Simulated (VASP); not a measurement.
## GaP: single point with PBEsol

The system is GaP.

```
CELL_PARAMETERS angstrom
3.18644 0.00000 0.00000
0.00000 3.18644 0.00000
0.00000 0.00000 3.18644
ATOMIC_POSITIONS crystal
Ga 0.00000 0.00000 0.00000
P 0.50000 0.50000 0.50000
```

```
Program                : VASP 6.6.1
Task                   : single point
Functional             : PBEsol
Potentials or basis    : VASP PAW PBE potentials, release 64 (Ga_d, P)
Cutoff                 : 500 eV
k mesh                 : 8 × 8 × 8
Occupations            : fermi-dirac, width 0.02 eV
Spin                   : no spin polarisation
Dipole correction      : no
Further INCAR settings : ALGO = Normal; EDIFF = 1e-06; NBANDS = 16
```

```yaml
Pressure: -1.8 GPa
Band_gap_on_the_k_mesh: zero (bands 9 and 10 overlap by 3.65 eV)
```

Levels at points of the mesh, in eV from the Fermi level:
```
           k point  band 6  band 7  band 8  band 9  band 10  band 11  band 12  band 13
(0.00, 0.00, 0.00)  -14.04   -1.06   -0.94   -0.94    -0.94     4.20     4.20    10.69
(0.50, 0.00, 0.00)  -11.56   -9.03    1.12    1.12     3.42     3.90     4.78     4.78
(0.50, 0.50, 0.00)   -9.24   -5.91   -5.91   -4.96     2.00     7.56     7.56     8.15
(0.50, 0.50, 0.50)   -7.96   -3.05   -3.05   -3.05    -1.63    -1.00    -1.00    -1.00
```

Wall time 8.5 s on 1 thread of AMD EPYC 7R43 64-Core Processor (Zen 3), with other jobs on the host, peak memory 0.11 GiB.

Caveat: the structure was generated, so it needn't be the stable form of GaP; the PAW data sets were made with another functional, which shifts forces and pressure a little.
